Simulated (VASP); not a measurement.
# SiO2 in VASP: a series of runs

Runs on SiO2. Level: r2SCAN. Tasks: single point.

All numbers are computed with VASP 6.6.1; they aren't measurements. Logs are shortened: lines on timing, memory, paths and dates and some standing lists are left out, and cuts for length are marked.

### 1 The cell of the first run

It takes space group Fddd (No. 70, orthorhombic). The conventional cell has a = 4.714 Å, b = 9.434 Å, c = 14.731 Å, α = 90.00°, β = 90.00°, γ = 90.00°. Si (site symmetry 2) has 4 O at 1.60 to 1.62 Å within 2.1 Å. O (site symmetry -1) has 2 Si at 1.60 Å within 2.1 Å. O (site symmetry 2) has 2 Si at 1.62 Å within 2.2 Å.

### 2 Single point, r2SCAN

POSCAR reads:

```
SiO2
1.0
    0.0000000000      4.7167919206      7.3656044959
    2.3571954408      0.0000000000      7.3656044959
    2.3571954408      4.7167919206      0.0000000000
Si O
4 8
Direct
    0.5631505052      0.5631505052      0.9368494948
    0.3131505052      0.3131505052      0.6868494948
    0.6868494948      0.6868494948      0.3131505052
    0.9368494948      0.9368494948      0.5631505052
    0.6250000000      0.1250000000      0.6250000000
    0.6250000000      0.6250000000      0.1250000000
    0.6250000000      0.6250000000      0.6250000000
    0.1250000000      0.6250000000      0.6250000000
    0.1862214364      0.8137785636      0.1862214364
    0.8137785636      0.1862214364      0.8137785636
    0.4362214364      0.0637785636      0.4362214364
    0.0637785636      0.4362214364      0.0637785636
```

INCAR.step1 reads:

```
PREC     = Accurate       # precision mode
ENCUT    = 520            # plane-wave cutoff, eV
ISMEAR   = 0              # smearing method
SIGMA    = 0.02           # smearing width, eV
LREAL    = False          # projectors in reciprocal space
LASPH    = True           # aspherical terms in the spheres
NELM     = 80             # most SCF steps
NBANDS   = 44             # bands
GGA      = PE             # functional
ALGO     = Normal         # electronic algorithm
EDIFF    = 1E-4           # SCF threshold, eV
LWAVE    = True           # write WAVECAR
LCHARG   = False          # write CHGCAR
```

INCAR.step2 reads:

```
PREC     = Accurate       # precision mode
ENCUT    = 520            # plane-wave cutoff, eV
EDIFF    = 1E-7           # SCF threshold, eV
ISMEAR   = 0              # smearing method
SIGMA    = 0.02           # smearing width, eV
LREAL    = False          # projectors in reciprocal space
LASPH    = True           # aspherical terms in the spheres
NELM     = 80             # most SCF steps
ALGO     = Normal         # electronic algorithm
ISIF     = 2              # what is computed and relaxed
LWAVE    = False          # write WAVECAR
LCHARG   = True           # write CHGCAR
METAGGA  = R2SCAN         # meta-GGA
LMIXTAU  = True         
LELF     = True           # ELF
LVHAR    = True         
NBANDS   = 44             # bands
ISTART   = 1
```

KPOINTS reads:

```
Automatic mesh
0
Gamma
  6 6 6
```

Potentials or basis: VASP PAW PBE potentials, release 64 (Si, O).

Launch:

```
$ cat potpaw_PBE.64/Si/POTCAR potpaw_PBE.64/O/POTCAR > POTCAR
$ cp INCAR.step1 INCAR
$ mpirun -np 1 vasp_std > vasp.out
$ cp INCAR.step2 INCAR
$ mpirun -np 1 vasp_std > vasp.out
```

OUTCAR:

```text
PREC = Accurate
   ENCUT = 520
   EDIFF = 1E-7
   ISMEAR = 0
   LREAL = False
   LASPH = True
   NELM = 80
   ISIF = 2
   METAGGA = R2SCAN
   ISTART = 1

 ion  position               nearest neighbor table
   1  0.563  0.563  0.937-   6 1.60   7 1.60   9 1.62  10 1.62   4 3.00   4 3.00
   2  0.313  0.313  0.687-   5 1.60   8 1.60  11 1.62  12 1.62   3 3.00   3 3.00
   3  0.687  0.687  0.313-   6 1.60   7 1.60  11 1.62  12 1.62   2 3.00   2 3.00
   4  0.937  0.937  0.563-   5 1.60   8 1.60   9 1.62  10 1.62   1 3.00   1 3.00
   5  0.625  0.125  0.625-   2 1.60   4 1.60
   6  0.625  0.625  0.125-   1 1.60   3 1.60
   7  0.625  0.625  0.625-   1 1.60   3 1.60
   8  0.125  0.625  0.625-   2 1.60   4 1.60
   9  0.186  0.814  0.186-   1 1.62   4 1.62
  10  0.814  0.186  0.814-   1 1.62   4 1.62
  11  0.436  0.064  0.436-   2 1.62   3 1.62
  12  0.064  0.436  0.064-   2 1.62   3 1.62

  LATTYP: Found a face centered orthorhombic cell.
 ALAT       =     4.7143908816
 B/A-ratio  =     2.0010185999
 C/A-ratio  =     3.1247322001

  Lattice vectors:

 A1 = (   0.0000000000,   4.7167919206,   7.3656044959)
 A2 = (   2.3571954408,   0.0000000000,   7.3656044959)
 A3 = (   2.3571954408,   4.7167919206,   0.0000000000)

Analysis of symmetry for initial positions (statically):
=====================================================================
 Subroutine PRICEL returns:
 Original cell was already a primitive cell.

 Routine SETGRP: Setting up the symmetry group for a
 face centered orthorhombic supercell.

 Subroutine GETGRP returns: Found  8 space group operations
 (whereof  4 operations were pure point group operations)
 out of a pool of  8 trial point group operations.

The static configuration has the point symmetry D_2 .
 The point group associated with its full space group is D_2h.

Analysis of symmetry for dynamics (positions and initial velocities):
=====================================================================
 Subroutine PRICEL returns:
 Original cell was already a primitive cell.

 Routine SETGRP: Setting up the symmetry group for a
 face centered orthorhombic supercell.

 Subroutine GETGRP returns: Found  8 space group operations
 (whereof  4 operations were pure point group operations)
 out of a pool of  8 trial point group operations.

The dynamic configuration has the point symmetry D_2 .
 The point group associated with its full space group is D_2h.

 Subroutine INISYM returns: Found  8 space group operations
 (whereof  4 operations are pure point group operations),
 and found     1 'primitive' translations
[... 128 lines left out ...]
   EMIN   =  10.00;   EMAX   =-10.00  energy-range for DOS
   EFERMI =   0.00;   METHOD = LEGACY
   ISMEAR =     0;   SIGMA  =   0.02  broadening in eV -4-tet -1-fermi 0-gaus
   EFERMI_NEDOS =   21; number of points for ismear=-14 and -15
   IALGO  =     38    algorithm
   IMIX   =      4    mixing-type and parameters
     AMIX     =   0.40;   BMIX     =  1.00
     AMIX_MAG =   1.60;   BMIX_MAG =  1.00
  volume/ion in A,a.u.               =      13.65        92.11
  Fermi-wavevector in a.u.,A,eV,Ry     =   1.196854  2.261727 19.489802  1.432460
  Thomas-Fermi vector in A             =   2.332784
   LORBIT       =      0    0 simple, 1 ext, 2 COOP (PROOUT), +10 PAW based schemes
   METAGGA = R2SCAN    functional components
   LHFCALC =     F    Hartree Fock is set to
   AEXX    =    0.0000 exact exchange contribution
   IVDW    =     0    specifies the selected vdW correction
   LEPSILON=     F    determine dielectric tensor
   LRPA    =     F    only Hartree local field effects (RPA)
 non-spin polarized calculation
 Gauss-broadening in eV      SIGMA  =   0.02
  energy-cutoff  :      520.00
  volume of cell :      163.79
 maximum number of plane-waves:      4434
 NGX is ok and might be reduce to    70
   NGX = 33   NGY = 29   NGZ = 19

 number of electron      64.0000006 magnetization

 Free energy of the ion-electron system (eV)
  ---------------------------------------------------
  ext. energy  EPLUGINS =         0.00000000
  ---------------------------------------------------
  free energy    TOTEN  =      -119.08145324 eV

  energy without entropy =     -119.08145324  energy(sigma->0) =     -119.08145324

 E-fermi :   0.1406     XC(G=0):  -9.1921

 val. band max:        0.0216480067   @ k =   0.0000   0.0000   0.0000
 cond. band min:       6.4233471771   @ k =   0.0000   0.0000   0.0000
 fundamental gap:      6.4016991703
 Fermi energy:         0.1405834698

 k-point     1 :       0.0000    0.0000    0.0000
  band No.  band energies     occupation
      1     -20.3904      2.00000
      2     -19.4700      2.00000
      3     -19.4524      2.00000
      4     -18.4153      2.00000
      5     -18.3749      2.00000
      6     -18.2760      2.00000
[... 1117 lines left out ...]
     43      12.9781      0.00000
     44      13.2523      0.00000

 [... further k-points ...]

------------------------ aborting loop because EDIFF is reached ----------------------------------------

  FORCE on cell =-STRESS in cart. coord.  units (eV):
  Direction    XX          YY          ZZ          XY          YZ          ZX
  --------------------------------------------------------------------------------------
  -------------------------------------------------------------------------------------
  Total        0.3194537      0.0347372      0.2290720      0.0000000      0.0000000      0.0000000
  in kB        3.1249123      0.3398013      2.2407933      0.0000000      0.0000000      0.0000000
  external PRESSURE =       1.9018356 kB  Pullay stress =       0.0000000 kB

 VOLUME and BASIS-vectors are now :
 -----------------------------------------------------------------------------
  energy-cutoff  :      520.00
  volume of cell :      163.79
      direct lattice vectors                 reciprocal lattice vectors
     0.000000000  4.716791921  7.365604496    -0.212116480  0.106004252  0.067883091
     2.357195441  0.000000000  7.365604496     0.212116480 -0.106004252  0.067883091
     2.357195441  4.716791921  0.000000000     0.212116480  0.106004252 -0.067883091

 POSITION                                       TOTAL-FORCE (eV/Angst)
 -----------------------------------------------------------------------------------
      3.53579      7.07519      8.29589        -0.000000      0.000000      0.041329
      2.35720      4.71679      4.61309         0.000000     -0.000000      0.041329
      2.35720      4.71679     10.11812         0.000000     -0.000000     -0.041329
      3.53579      7.07519     13.80093        -0.000000      0.000000     -0.041329
      1.76790      5.89599      5.52420         0.000000      0.000000     -0.000000
      1.76790      3.53759      9.20701        -0.000000      0.000000     -0.000000
      2.94649      5.89599      9.20701        -0.000000      0.000000     -0.000000
      2.94649      3.53759      5.52420        -0.000000      0.000000     -0.000000
      2.35720      1.75674      7.36560         0.000000     -0.004441     -0.000000
      2.35720      7.67685      7.36560         0.000000      0.004441     -0.000000
      1.17860      4.11513      3.68280         0.000000     -0.004441     -0.000000
      1.17860      0.60166      3.68280         0.000000      0.004441     -0.000000
 -----------------------------------------------------------------------------------
    total drift:                               -0.000000     -0.000000      0.000000

  FREE ENERGIE OF THE ION-ELECTRON SYSTEM (eV)
  ---------------------------------------------------
  free  energy   TOTEN  =      -119.0814532436 eV

  energy  without entropy=     -119.0814532436  energy(sigma->0) =     -119.08145324
```

OUTCAR.step1:

```text
PREC = Accurate
   ENCUT = 520
   ISMEAR = 0
   LREAL = False
   LASPH = True
[... 1392 lines left out ...]
      2.35720      1.75674      7.36560        -0.000000     -0.349544      0.000000
      2.35720      7.67685      7.36560        -0.000000      0.349544      0.000000
      1.17860      4.11513      3.68280        -0.000000     -0.349544      0.000000
      1.17860      0.60166      3.68280        -0.000000      0.349544      0.000000
 -----------------------------------------------------------------------------------
    total drift:                               -0.000000     -0.000000      0.000000

  FREE ENERGIE OF THE ION-ELECTRON SYSTEM (eV)
  ---------------------------------------------------
  free  energy   TOTEN  =       -94.6951189903 eV

  energy  without entropy=      -94.6951189903  energy(sigma->0) =      -94.69511899
```

Run time: 33 min. Hardware: 1 thread of AMD EPYC 9R45 (Zen 5), shared host; peak memory 0.55 GiB.

What came out:

* Free energy: -119.0815 eV
* Pressure: 0.2 GPa
* Largest force: 0.041 eV/Å
* Band gap on the k mesh: 6.40 eV

Forces on the atoms (eV/Å):
```
Si   0.000  0.000  0.041
Si   0.000  0.000  0.041
Si   0.000  0.000 -0.041
Si   0.000  0.000 -0.041
O    0.000  0.000  0.000
O    0.000  0.000  0.000
O    0.000  0.000  0.000
O    0.000  0.000  0.000
O    0.000 -0.004  0.000
O    0.000  0.004  0.000
O    0.000 -0.004  0.000
O    0.000  0.004  0.000
```

Stress tensor (GPa, compression positive):
```
0.31 0.00 0.00
0.00 0.03 0.00
0.00 0.00 0.22
```

Caveat: the PAW data sets were made with another functional, which shifts forces and pressure a little. A k mesh can miss the band edges.

### 3 Single point, r2SCAN (shear of c along a, cell held: -1.5 %, then relaxed in part)

POSCAR reads:

```
SiO2
1.0
    0.0000000000      4.7167919478      7.3656044906
    2.3571954337      0.0000000000      7.3656044906
    2.3571954337      4.6839961965     -0.0512128869
Si O
4 8
Direct
    0.5623618589      0.5632552354      0.9364316089
    0.3116654864      0.3148960280      0.6894705233
    0.6876381411      0.6867447646      0.3135683911
    0.9383345136      0.9351039720      0.5605294767
    0.6250000000      0.1250000000      0.6250000000
    0.6250000000      0.6250000000      0.1250000000
    0.6250000000      0.6250000000      0.6250000000
    0.1250000000      0.6250000000      0.6250000000
    0.1882467455      0.8101938954      0.1838328532
    0.8155842639      0.1851999149      0.8118589760
    0.4344157361      0.0648000851      0.4381410240
    0.0617532545      0.4398061046      0.0661671468
```

INCAR.step1 reads:

```
SYSTEM = SiO2
ALGO     = Normal         ! electronic algorithm
EDIFF    = 1E-4           ! SCF threshold, eV
ENCUT    = 520            ! plane-wave cutoff, eV
GGA      = PE             ! functional
ISMEAR   = 0              ! smearing method
KPAR     = 4            
LASPH    = .True.         ! aspherical terms in the spheres
LCHARG   = .False.        ! write CHGCAR
LREAL    = .False.        ! projectors in reciprocal space
LWAVE    = .True.         ! write WAVECAR
NBANDS   = 44             ! bands
NELM     = 60             ! most SCF steps
PREC     = Accurate       ! precision mode
SIGMA    = 0.02           ! smearing width, eV
```

INCAR.step2 reads:

```
SYSTEM = SiO2
ALGO     = Normal         ! electronic algorithm
EDIFF    = 1E-7           ! SCF threshold, eV
ENCUT    = 520            ! plane-wave cutoff, eV
ISIF     = 2              ! what is computed and relaxed
ISMEAR   = 0              ! smearing method
ISTART   = 1            
KPAR     = 4            
LASPH    = .True.         ! aspherical terms in the spheres
LCHARG   = .False.        ! write CHGCAR
LMIXTAU  = .True.       
LREAL    = .False.        ! projectors in reciprocal space
LWAVE    = .False.        ! write WAVECAR
METAGGA  = R2SCAN         ! meta-GGA
NBANDS   = 44             ! bands
NELM     = 60             ! most SCF steps
PREC     = Accurate       ! precision mode
SIGMA    = 0.02           ! smearing width, eV
```

KPOINTS reads:

```
k-points
0
Gamma
  6 6 6
  0 0 0
```

Potentials or basis: VASP PAW PBE potentials, release 64 (Si, O).

Launch:

```
$ cat potpaw_PBE.64/Si/POTCAR potpaw_PBE.64/O/POTCAR > POTCAR
$ cp INCAR.step1 INCAR
$ mpirun -np 4 vasp_std > vasp.out
$ cp INCAR.step2 INCAR
$ mpirun -np 4 vasp_std > vasp.out
```

Wall time 71 min (4 MPI ranks of Oxide Virtual Turin-like, shared host); peak memory 0.79 GiB.

It converged, with:

| Property | Result |
| --- | --- |
| Free energy | -119.0729 eV |
| Pressure | 0.1 GPa |
| Largest force | 0.041 eV/Å |
| Band gap on the k mesh | 6.39 eV |

Forces in eV/Å, atoms in the order of the input:
```
Si   0.005  0.000  0.041
Si  -0.001  0.000  0.041
Si  -0.005  0.000 -0.041
Si   0.001  0.000 -0.041
O    0.000  0.000  0.000
O    0.000  0.000  0.000
O    0.000  0.000  0.000
O    0.000  0.000  0.000
O   -0.002 -0.003  0.002
O   -0.004  0.005 -0.005
O    0.004 -0.005  0.005
O    0.002  0.003 -0.002
```

Stress tensor (GPa, compression positive):
```
 0.17  0.39  1.18
 0.39  0.32  0.01
 1.18  0.01 -0.08
```

Levels at points of the mesh, in eV from the valence-band top:
```tsv
k point	band 29	band 30	band 31	band 32	band 33	band 34	band 35	band 36
(0.00, 0.00, 0.00)	-0.62	-0.44	-0.02	0.00	6.39	9.10	9.23	9.47
(0.50, 0.00, 0.00)	-0.63	-0.56	-0.31	-0.25	8.95	9.48	9.85	10.39
(0.00, 0.50, 0.00)	-0.61	-0.58	-0.32	-0.24	8.92	9.49	10.01	10.26
(0.50, 0.50, 0.00)	-0.62	-0.61	-0.16	-0.14	7.54	7.57	9.58	9.62
(0.00, 0.00, 0.50)	-0.62	-0.56	-0.31	-0.26	8.93	9.48	9.79	10.39
(0.50, 0.00, 0.50)	-0.89	-0.87	-0.26	-0.26	8.59	8.71	10.31	10.41
(0.00, 0.50, 0.50)	-0.91	-0.91	-0.13	-0.11	9.01	9.02	9.72	9.74
(0.50, 0.50, 0.50)	-0.62	-0.59	-0.33	-0.25	8.90	9.52	9.96	10.28
```

Caveat: the cell differs from its parent crystal (shear of c along a, cell held: -1.5 %, then relaxed in part); the PAW data sets were made with another functional, which shifts forces and pressure a little. A k mesh can miss the band edges.
